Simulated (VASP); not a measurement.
# GaN (I-4m2) in VASP: dielectric tensor with r2SCAN

Aim: the dielectric tensor of GaN with r2SCAN.

Everything below comes from runs of VASP 6.6.1. Logs are shortened: lines on timing, memory, paths and dates and some standing lists are left out, and cuts for length are marked.

## (1) The cell of the first run

It takes space group I-4m2 (No. 119, tetragonal). The conventional cell has a = 3.212 Å, b = 3.212 Å, c = 4.449 Å, α = 90.00°, β = 90.00°, γ = 90.00°. Ga (site symmetry -4m2) has 4 N at 1.95 Å within 2.6 Å. N (site symmetry -4m2) has 4 Ga at 1.95 Å within 2.6 Å.

## (2) Dielectric tensor, r2SCAN (epitaxial xy strain +1.0%)

Contents of INCAR:

```
SYSTEM = GaN
ALGO     = Normal         ! electronic algorithm
EDIFF    = 1E-8           ! SCF threshold, eV
ENCUT    = 520            ! plane-wave cutoff, eV
ISIF     = 2              ! what is computed and relaxed
ISMEAR   = 0              ! smearing method
LASPH    = .TRUE.         ! aspherical terms in the spheres
LCALCEPS = .TRUE.       
LCHARG   = .FALSE.        ! write CHGCAR
LMIXTAU  = .TRUE.       
LREAL    = .FALSE.        ! projectors in reciprocal space
LWAVE    = .FALSE.        ! write WAVECAR
METAGGA  = R2SCAN         ! meta-GGA
NELM     = 60             ! most SCF steps
PREC     = Accurate       ! precision mode
SIGMA    = 0.01           ! smearing width, eV
```

Contents of KPOINTS:

```
k-points
0
G
  8 8 8
  0 0 0
```

Contents of POSCAR:

```
GaN
1.0
    0.0000000000      2.2714420665      2.2244082653
    2.2714420665      0.0000000000      2.2244082653
    2.2714420665      2.2714420665      0.0000000000
Ga N
1 1
Direct
    0.0000000000      0.0000000000      0.0000000000
    0.2500000000      0.2500000000      0.2500000000
```

Potentials or basis: VASP PAW PBE potentials, release 64 (Ga_d, N).

Run with:

```sh
$ cat potpaw_PBE.64/Ga_d/POTCAR potpaw_PBE.64/N/POTCAR > POTCAR
$ mpirun -np 1 vasp_std > vasp.out
```

OUTCAR:

```text
SYSTEM = GaN
   EDIFF = 1E-8
   ENCUT = 520
   ISIF = 2
   ISMEAR = 0
   LASPH = .TRUE.
   LREAL = .FALSE.
   METAGGA = R2SCAN
   NELM = 60
   PREC = Accurate

 ion  position               nearest neighbor table
   1  0.000  0.000  0.000-   2 1.95   2 1.95   2 1.95   2 1.95
   2  0.250  0.250  0.250-   1 1.95   1 1.95   1 1.95   1 1.95

  LATTYP: Found a body centered tetragonal cell.
 ALAT       =     3.2123041766
 C/A-ratio  =     1.3849300334

  Lattice vectors:

 A1 = (   0.0000000000,  -2.2714420665,  -2.2244082653)
 A2 = (   0.0000000000,   2.2714420665,  -2.2244082653)
 A3 = (   2.2714420665,   0.0000000000,   2.2244082653)

Analysis of symmetry for initial positions (statically):
=====================================================================
 Subroutine PRICEL returns:
 Original cell was already a primitive cell.

 Routine SETGRP: Setting up the symmetry group for a
 body centered tetragonal supercell.

 Subroutine GETGRP returns: Found  8 space group operations
 (whereof  8 operations were pure point group operations)
 out of a pool of 16 trial point group operations.

The static configuration has the point symmetry D_2d.

Analysis of symmetry for dynamics (positions and initial velocities):
=====================================================================
 Subroutine PRICEL returns:
 Original cell was already a primitive cell.

 Routine SETGRP: Setting up the symmetry group for a
 body centered tetragonal supercell.

 Subroutine GETGRP returns: Found  8 space group operations
 (whereof  8 operations were pure point group operations)
 out of a pool of 16 trial point group operations.

The dynamic configuration has the point symmetry D_2d.

 Subroutine INISYM returns: Found  8 space group operations
 (whereof  8 operations are pure point group operations),
 and found     1 'primitive' translations

----------------------------------------------------------------------------------------

                                     Primitive cell

  volume of cell :      22.9534

  direct lattice vectors                    reciprocal lattice vectors
     0.000000000  2.271442067  2.224408265    -0.220124478  0.220124478  0.224778881
     2.271442067  0.000000000  2.224408265     0.220124478 -0.220124478  0.224778881
     2.271442067  2.271442067  0.000000000     0.220124478  0.220124478 -0.224778881

  length of vectors
     3.179220218  3.179220218  3.212304177     0.383972808  0.383972808  0.383972808

  position of ions in fractional coordinates (direct lattice)
     0.000000000  0.000000000  0.000000000
     0.250000000  0.250000000  0.250000000

  ion indices of the primitive-cell ions
   primitive index   ion index
                 1           1
                 2           2

----------------------------------------------------------------------------------------

 KPOINTS: k-points

Automatic generation of k-mesh.
 Grid dimensions read from file:
 generate k-points for:    8    8    8

 Generating k-lattice:

  Cartesian coordinates                     Fractional coordinates (reciprocal lattice)
    -0.027515560  0.027515560  0.028097360     0.125000000  0.000000000  0.000000000
     0.027515560 -0.027515560  0.028097360     0.000000000  0.125000000  0.000000000
     0.027515560  0.027515560 -0.028097360     0.000000000  0.000000000  0.125000000

  Length of vectors
     0.047996601  0.047996601  0.047996601

  Shift w.r.t. Gamma in fractional coordinates (k-lattice)
     0.000000000  0.000000000  0.000000000

 Subroutine IBZKPT returns following result:
 ===========================================

 Found     59 irreducible k-points:

 Following reciprocal coordinates:
            Coordinates               Weight
  0.000000  0.000000  0.000000      1.000000
  0.125000  0.000000  0.000000      8.000000
  0.250000  0.000000  0.000000      8.000000
  0.375000  0.000000  0.000000      8.000000
  0.500000  0.000000  0.000000      4.000000
  0.125000  0.125000  0.000000      2.000000
[... 16 lines left out ...]
  0.250000  0.000000  0.125000     16.000000
[... 18 lines left out ...]
   ENCUT  =  520.0 eV  38.22 Ry    6.18 a.u.   5.91  5.91  5.97*2*pi/ulx,y,z
   NELM   =     60;   NELMIN=  2; NELMDL= -5     # of ELM steps
   EDIFF  = 0.1E-07   stopping-criterion for ELM
   LREAL  =      F    real-space projection
   EDIFFG = 0.1E-06   stopping-criterion for IOM
   NSW    =      0    number of steps for IOM
   IBRION =     -1    ionic relax: 0-MD 1-quasi-New 2-CG
   NFREE  =      0    steps in history (QN), initial steepest desc. (CG)
   ISIF   =      2    stress and relaxation
   ISYM   =      2    0-nonsym 1-usesym 2-fastsym
   POTIM  = 0.5000    time-step for ionic-motion
   TEBEG  =    0.0;   TEEND  =   0.0 temperature during run
   PSTRESS=    0.0 pullay stress
   NELECT =      18.0000    total number of electrons
   NUPDOWN=      -1.0000    fix difference up-down
   EMIN   =  10.00;   EMAX   =-10.00  energy-range for DOS
   EFERMI =   0.00;   METHOD = LEGACY
   ISMEAR =     0;   SIGMA  =   0.01  broadening in eV -4-tet -1-fermi 0-gaus
   EFERMI_NEDOS =   21; number of points for ismear=-14 and -15
   IALGO  =     38    algorithm
   IMIX   =      4    mixing-type and parameters
     AMIX     =   0.40;   BMIX     =  1.00
     AMIX_MAG =   1.60;   BMIX_MAG =  1.00
  volume/ion in A,a.u.               =      11.48        77.45
  Fermi-wavevector in a.u.,A,eV,Ry     =   1.509674  2.852869 31.009233  2.279114
  Thomas-Fermi vector in A             =   2.619965
   LORBIT       =      0    0 simple, 1 ext, 2 COOP (PROOUT), +10 PAW based schemes
   METAGGA = R2SCAN    functional components
   LHFCALC =     F    Hartree Fock is set to
   AEXX    =    0.0000 exact exchange contribution
   IVDW    =     0    specifies the selected vdW correction
   LEPSILON=     F    determine dielectric tensor
   LRPA    =     F    only Hartree local field effects (RPA)
   LRPA       =     F
 non-spin polarized calculation
 Gauss-broadening in eV      SIGMA  =   0.01
  energy-cutoff  :      520.00
  volume of cell :       22.95
 maximum number of plane-waves:       628
   NGX = 11   NGY = 11   NGZ = 11

 Total electronic dipole moment: p[elc]=(    -0.00003    -0.00003    -0.00003 ) |e| Angst

 number of electron      18.0000001 magnetization

 Free energy of the ion-electron system (eV)
  ---------------------------------------------------
  ext. energy  EPLUGINS =         0.00000000
  ---------------------------------------------------
  free energy    TOTEN  =       -21.89384370 eV

  energy without entropy =      -21.89384370  energy(sigma->0) =      -21.89384370

 E-fermi :   5.0912     XC(G=0): -12.6182

 val. band max:        5.0482733668   @ k =   0.0000   0.0000   0.0000
 cond. band min:   10000.0000000000   @ k =   0.0000   0.0000   0.0000
 fundamental gap:   9994.9517266332
 Fermi energy:         5.0912398530

 k-point     1 :       0.0000    0.0000    0.0000
  band No.  band energies     occupation
      1     -11.7191      2.00000
      2      -8.8513      2.00000
      3      -8.8506      2.00000
      4      -8.8294      2.00000
      5      -8.4971      2.00000
      6      -8.4963      2.00000
      7       4.9546      2.00000
      8       4.9547      2.00000
      9       5.0483      2.00000
     10   10000.0000      0.00000
     11   10000.0000      0.00000
     12   10000.0000      0.00000
     13   10000.0000      0.00000
[... 354 lines left out ...]
  band No.  band energies     occupation
      1     -10.8628      2.00000
      2      -8.7525      2.00000
      3      -8.7174      2.00000
      4      -8.5331      2.00000
      5      -8.4581      2.00000
      6      -7.9758      2.00000
      7      -0.3607      2.00000
      8       3.5734      2.00000
      9       3.7689      2.00000
     10   10000.0000      0.00000
     11   10000.0000      0.00000
     12   10000.0000      0.00000
     13   10000.0000      0.00000

 [... further k-points ...]

------------------------ aborting loop because EDIFF is reached ----------------------------------------

            Ionic dipole moment: p[ion]=(     5.67861     5.67861     5.56102 ) |e| Angst

 Total electronic dipole moment: p[elc]=(    -0.00003    -0.00003     0.00558 ) |e| Angst

 MACROSCOPIC STATIC DIELECTRIC TENSOR (including local field effects)
 ------------------------------------------------------
           5.465713    -0.000000     0.000000
           0.000000     5.465713     0.000000
           0.000000     0.000000     5.426834
 ------------------------------------------------------

 PIEZOELECTRIC TENSOR (including local field effects) (e Angst)
          XX          YY          ZZ          XY          YZ          ZX
  --------------------------------------------------------------------------------
  x     0.00000     0.00000     0.00000     0.00000    -1.42531     0.00000
  y     0.00000     0.00000     0.00000     0.00000     0.00000    -1.42529
  z     0.00000     0.00000     0.00000    -1.46129     0.00000     0.00000

 PIEZOELECTRIC TENSOR (including local field effects) (C/m^2)
          XX          YY          ZZ          XY          YZ          ZX
  --------------------------------------------------------------------------------
  x     0.00000     0.00000     0.00000     0.00000    -0.99488     0.00000
  y     0.00000     0.00000     0.00000     0.00000     0.00000    -0.99487
  z     0.00000     0.00000     0.00000    -1.02000     0.00000     0.00000

 BORN EFFECTIVE CHARGES (including local field effects) (in |e|, cummulative output)
 ---------------------------------------------------------------------------------
 ion    1
    1     2.68332     0.00000    -0.00000
    2     0.00000     2.68332    -0.00000
    3     0.00000     0.00000     2.64564
 ion    2
    1    -2.68332     0.00000    -0.00000
    2     0.00000    -2.68332    -0.00000
    3     0.00000     0.00000    -2.64564

  FORCE on cell =-STRESS in cart. coord.  units (eV):
  Direction    XX          YY          ZZ          XY          YZ          ZX
  --------------------------------------------------------------------------------------
  -------------------------------------------------------------------------------------
  Total       -0.2215012     -0.2215012      0.1527713      0.0000000     -0.0000000     -0.0000000
  in kB      -15.4610471    -15.4610471     10.6636135      0.0000000     -0.0000000     -0.0000000
  external PRESSURE =      -6.7528269 kB  Pullay stress =       0.0000000 kB

 VOLUME and BASIS-vectors are now :
 -----------------------------------------------------------------------------
  energy-cutoff  :      520.00
  volume of cell :       22.95
      direct lattice vectors                 reciprocal lattice vectors
     0.000000000  2.271442067  2.224408265    -0.220124478  0.220124478  0.224778881
     2.271442067  0.000000000  2.224408265     0.220124478 -0.220124478  0.224778881
     2.271442067  2.271442067  0.000000000     0.220124478  0.220124478 -0.224778881

 POSITION                                       TOTAL-FORCE (eV/Angst)
 -----------------------------------------------------------------------------------
      0.00000      0.00000      0.00000         0.000000     -0.000000      0.000000
      1.13572      1.13572      1.11220        -0.000000      0.000000      0.000000
 -----------------------------------------------------------------------------------
    total drift:                                0.000007      0.000007      0.000013

  FREE ENERGIE OF THE ION-ELECTRON SYSTEM (eV)
  ---------------------------------------------------
  free  energy   TOTEN  =       -21.8938437018 eV

  energy  without entropy=      -21.8938437018  energy(sigma->0) =      -21.89384370
```

Wall time 14 min (1 thread of Intel Xeon 6975P-C (Granite Rapids), shared host); peak memory 0.41 GiB.

Results:

| Item | Value |
| --- | --- |
| Band gap on the k mesh | 2.04 eV |
| Electronic dielectric tensor (diagonal) | 5.47, 5.47, 5.43 |
| Born charges (mean of the diagonal) | Ga +2.67; N -2.67 e |

Electronic dielectric tensor:
```
5.47 0.00 0.00
0.00 5.47 0.00
0.00 0.00 5.43
```

Born effective charge tensors (e):
atom 1, Ga
```
2.68 0.00 0.00
0.00 2.68 0.00
0.00 0.00 2.65
```
atom 2, N
```
-2.68  0.00  0.00
 0.00 -2.68  0.00
 0.00  0.00 -2.65
```

Dipole moments of the cell (e·Å, modulo the quantum): ionic 5.679, 5.679, 5.561; electronic 0.000, 0.000, 0.006

Caveat: the cell differs from its parent crystal (epitaxial xy strain +1.0%); the structure was generated, so it needn't be the stable form of GaN; the PAW data sets were made with another functional, which shifts forces and pressure a little.

The gap in the log of VASP goes by the Fermi energy; the results here count the filled bands.